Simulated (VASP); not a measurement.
A run of VASP 6.6.1 is set up as follows.

The input INCAR:

```
ALGO = Normal ; EDIFF = 1E-7
EDIFFG = -0.04 ; ENCUT = 600
GGA = PE ; IBRION = 2
ISIF = 3 ; ISMEAR = 0
ISPIN = 2 ; LASPH = True
LCHARG = False ; LMAXMIX = 4
LORBIT = 11 ; LREAL = False
LWAVE = False ; MAGMOM = 0.13 0.13 0.13 4.2
NELM = 150 ; NSW = 90
PREC = Accurate ; SIGMA = 0.1
```

Contents of KPOINTS:

```
k-points
0
Gamma
  4 4 4
```

POSCAR

```
Cs3V
1.0
    5.2643320728      0.0000000000      0.0000000000
    0.0000000000      5.2643320728      0.0000000000
    0.0000000000      0.0000000000      5.2643320728
Cs V
3 1
Direct
    0.0000000000      0.5000000000      0.5000000000
    0.5000000000      0.0000000000      0.5000000000
    0.5000000000      0.5000000000      0.0000000000
    0.0000000000      0.0000000000      0.0000000000
```

Potentials or basis: VASP PAW PBE potentials, release 64 (Cs_sv, V_sv).

Launch:

```bash
$ cat potpaw_PBE.64/Cs_sv/POTCAR potpaw_PBE.64/V_sv/POTCAR > POTCAR
$ mpirun -np 1 vasp_std > vasp.out
```

(1) Estimate the space group after relaxing (to 0.1 Å).

(2) Predict the relaxed volume.

(3) Estimate the relaxed cell.

## Answers

(1) Pm-3m (No. 221).

(2) 66.18 Å³/atom.

(3) a = 6.421 Å, b = 6.421 Å, c = 6.421 Å, α = 90.00°, β = 90.00°, γ = 90.00°.

Caveat: the volume moved by over 15 % at a fixed basis, so the end points are rough.

Run time: the PBE cell relaxation behind this (4 atoms in its input) took 13 min of wall time on one MPI rank of Intel Xeon 6975P-C (Granite Rapids). The host was shared, so the time is rough.
